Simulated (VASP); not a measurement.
CdF2:

```
CELL_PARAMETERS angstrom
3.00366 0.00000 0.00000
-1.50183 2.60124 0.00000
0.00000 0.00000 10.08256
ATOMIC_POSITIONS crystal
Cd 0.33333 0.66667 0.62501
Cd 0.66667 0.33333 0.12501
F 0.66667 0.33333 0.74340
F 0.33333 0.66667 0.24340
F 0.00000 0.00000 0.00659
F 0.00000 0.00000 0.50659
```

- Program: VASP 6.6.1
- Task: relaxation of cell and atoms
- Functional: PBEsol
- Potentials or basis: VASP PAW PBE potentials, release 64 (Cd_sv_GW, F)
- Cutoff: 700 eV
- k mesh: 9 × 9 × 2
- Occupations: fermi-dirac, width 0.03 eV
- Spin: no spin polarisation

At the start: pressure 29.1 GPa; volume 13.13 Å³/atom.

Question: How do energy, volume and symmetry change on relaxing?

Answer: Over 32 steps the energy falls by 362.8 meV/atom and the volume is 13.30 Å³/atom (+1.3 %); space group P6_3mc (No. 186, to 0.1 Å) before and after.

The path:
| step | energy change (eV) | largest force (eV/Å) | pressure (GPa) | volume (Å³) |
| --- | --- | --- | --- | --- |
| 1 | 0.0000 | 1.6093 | 29.12 | 78.78 |
| 2 | -0.7476 | 1.8114 | -10.63 | 109.04 |
| 3 | -1.4087 | 0.8508 | -0.44 | 94.30 |
| 4 | -1.6954 | 0.6561 | -0.70 | 95.51 |
| 5 | -2.0362 | 0.2111 | -2.93 | 98.11 |
| 6 | -2.0355 | 0.2380 | -2.75 | 97.99 |
| 7 | -2.0391 | 0.3015 | 2.87 | 92.68 |
| 8 | -2.0649 | 0.0460 | -0.03 | 95.19 |
| 9 | -2.0649 | 0.0522 | 0.04 | 95.14 |
| 10 | -2.0685 | 0.0585 | -0.01 | 94.82 |
| 11 | -2.0774 | 0.0945 | -0.14 | 93.83 |
| 12 | -2.0879 | 0.1778 | -0.40 | 91.79 |
| 13 | -2.0912 | 0.2950 | -0.81 | 87.36 |
| 14 | -2.0935 | 0.2942 | -0.80 | 87.08 |
| 15 | -2.1006 | 0.2960 | -0.73 | 86.21 |
| 16 | -2.1149 | 0.3156 | -0.52 | 84.47 |
| 17 | -2.1390 | 0.3423 | 0.31 | 80.92 |
| 18 | -2.0272 | 0.2075 | 5.41 | 73.63 |
| 19 | -2.1342 | 0.3780 | 0.78 | 80.17 |
| 20 | -2.1322 | 0.3455 | 1.75 | 78.04 |
| 21 | -2.1350 | 0.3664 | 1.27 | 79.01 |
| 22 | -2.1479 | 0.2040 | 0.43 | 78.40 |
| 23 | -2.1480 | 0.1765 | 0.33 | 78.30 |
| 24 | -2.1550 | 0.1545 | 0.18 | 78.59 |
| 25 | -2.1695 | 0.0809 | -0.24 | 79.45 |
| 26 | -2.1710 | 0.1035 | -0.96 | 81.08 |
| 27 | -2.1748 | 0.0269 | -0.64 | 80.32 |
| 28 | -2.1747 | 0.0713 | 0.73 | 79.51 |
| 29 | -2.1759 | 0.0405 | 0.01 | 79.93 |
| 30 | -2.1759 | 0.0411 | 0.03 | 79.92 |
| 31 | -2.1763 | 0.0296 | 0.02 | 79.89 |
| 32 | -2.1767 | 0.0096 | -0.02 | 79.82 |

Final structure:
```
CELL_PARAMETERS angstrom
3.58498 0.00000 0.00000
-1.79249 3.10468 0.00000
0.00000 0.00000 7.17131
ATOMIC_POSITIONS crystal
Cd 0.33333 0.66667 0.61662
Cd 0.66667 0.33333 0.11662
F 0.66667 0.33333 0.75587
F 0.33333 0.66667 0.25587
F 0.00000 0.00000 0.00251
F 0.00000 0.00000 0.50251
```

Caveat: a cell axis changed by over 15 % at a fixed basis, so the end point is rough; the PAW data sets were made with another functional, which shifts forces and pressure a little.

The PBEsol cell relaxation behind this (6 atoms in its input) took 68 min on one MPI rank of Intel Xeon Platinum 8488C (Sapphire Rapids). The command was `mpirun -np 1 vasp_std > vasp.out`. The host was shared with other jobs, which can slow a run.
